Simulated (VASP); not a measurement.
Runs of VASP 6.6.1 on RbCl. The structure is that of space group Fm-3m (No. 225), or close to it. The cells are those of the table. 

| level | potentials or basis | cell | k mesh | smearing | gap on the mesh (eV) | pressure (GPa) |
| --- | --- | --- | --- | --- | --- | --- |
| PBEsol+D3(BJ) | VASP PAW PBE potentials, release 64 (Rb_sv, Cl) | a = 4.599 Å, angles 60.0°, 2 atoms | 7 × 7 × 7 | gaussian 0.01 eV | 4.95 | -0.6 |
| PBEsol+D3(BJ) | VASP PAW PBE potentials, release 64 (Rb_sv, Cl) | a = 4.661 Å, angles 60.0°, 2 atoms | 7 × 7 × 7 | gaussian 0.01 eV | 4.83 | -1.2 |
| PBE | VASP PAW PBE potentials, release 64 (Rb_sv, Cl) | a = 4.630 Å, angles 60.0°, 2 atoms | 5 × 5 × 5 | fermi-dirac 0.02 eV | (a) | (b) |
| PBEsol+D3(BJ) | VASP PAW PBE potentials, release 64 (Rb_sv, Cl) | a = 4.630 Å, angles 60.0°, 2 atoms | 7 × 7 × 7 | gaussian 0.01 eV | 4.89 | -1.0 |
| LDA | VASP PAW LDA potentials, release 64 (Rb_sv, Cl) | a = 4.630 Å, angles 60.0°, 2 atoms | 7 × 7 × 7 | gaussian 0.01 eV | 4.60 | (c) |

Alike in all rows: task single point; no spin polarisation; cutoff (eV) 500.

Task: Fill in the values left out.

Result: (a) 5.05; (b) 1.2; (c) -1.4.

Caveats: an odd mesh through Γ misses points on the zone boundary, where band edges can lie (at least some runs); the PAW data sets were made with another functional, which shifts forces and pressure a little (at least some runs).

A k mesh can miss the band edges, and the runs leave out spin-orbit coupling on Rb.

Wall-clock times with 2 atoms in the input: PBE single point, 14 s on one MPI rank of Intel Xeon 8259CL; LDA single point, 19 s on one MPI rank of AMD EPYC 7R43 (Zen 3); PBEsol+D3(BJ) single point (3 runs), 17 to 23 s each on one MPI rank of Intel Xeon 8259CL. Launch command: `mpirun -np 1 vasp_std > vasp.out`. The times give a sense of scale, and aren't a controlled comparison. The hosts were shared, so the times are rough.
